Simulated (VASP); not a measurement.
A run of VASP 6.6.1 is set up as follows.

Contents of INCAR:

```
SYSTEM = SrTe
PREC = Accurate
ENCUT = 400
EDIFF = 1E-6
ISMEAR = 0
SIGMA = 0.03
LREAL = .False.
LASPH = .True.
NELM = 120
ALGO = Normal
ISIF = 2
LWAVE = .False.
LCHARG = .True.
LDIPOL = .True.
IDIPOL = 3
DIPOL = 0.5 0.5 0.500
GGA = PE
LELF = .True.
LVHAR = .True.
LVACPOTAV = .True.
NBANDS = 60
GGA_COMPAT = .False.
NELMDL = -8
```

The input KPOINTS:

```
regular mesh
0
Gamma
  6 6 1
  0 0 0
```

The input POSCAR:

```
SrTe
1.0
    4.7512551359      0.0000000000      0.0000000000
    0.0000000000      4.7512551359      0.0000000000
    0.0000000000      0.0000000000     30.7982235980
Sr Te
6 6
Direct
    0.0000000000      0.0000000000      0.2307913273
    0.5000000000      0.5000000000      0.3352247209
    1.0000000000      1.0000000000      0.4459715778
    0.5000000000      0.5000000000      0.5540282834
    1.0000000000      1.0000000000      0.6647750184
    0.5000000000      0.5000000000      0.7692085464
    0.5000000000      0.5000000000      0.2252368410
    0.0000000000      1.0000000000      0.3372023189
    0.5000000000      0.5000000000      0.4450389028
    1.0000000000      1.0000000000      0.5549613397
    0.5000000000      0.5000000000      0.6627977964
    0.0000000000      1.0000000000      0.7747633273
```

Potentials or basis: VASP PAW PBE potentials, release 64 (Sr_sv, Te).

Run with:

```bash
$ cat potpaw_PBE.64/Sr_sv/POTCAR potpaw_PBE.64/Te/POTCAR > POTCAR
$ mpirun -np 1 vasp_std > vasp.out
```

Q: What does it give for the band gap on the k mesh?

A: 1.83 eV, direct.

Q: Estimate the largest force.

A: 0.006 eV/Å.

Forces on the atoms (eV/Å):
```
Sr   0.000  0.000 -0.001
Sr   0.000  0.000 -0.006
Sr   0.000  0.000  0.000
Sr   0.000  0.000  0.000
Sr   0.000  0.000  0.006
Sr   0.000  0.000  0.001
Te   0.000  0.000 -0.002
Te   0.000  0.000 -0.002
Te   0.000  0.000 -0.002
Te   0.000  0.000  0.002
Te   0.000  0.000  0.002
Te   0.000  0.000  0.002
```

Caveat: spin-orbit coupling is left out, which moves the levels of the heavy elements.

The PBE single point behind this (12 atoms in its input) took 9.5 min on one MPI rank of Intel Xeon Platinum 8559C (Emerald Rapids). The host was shared with other jobs, which can slow a run.
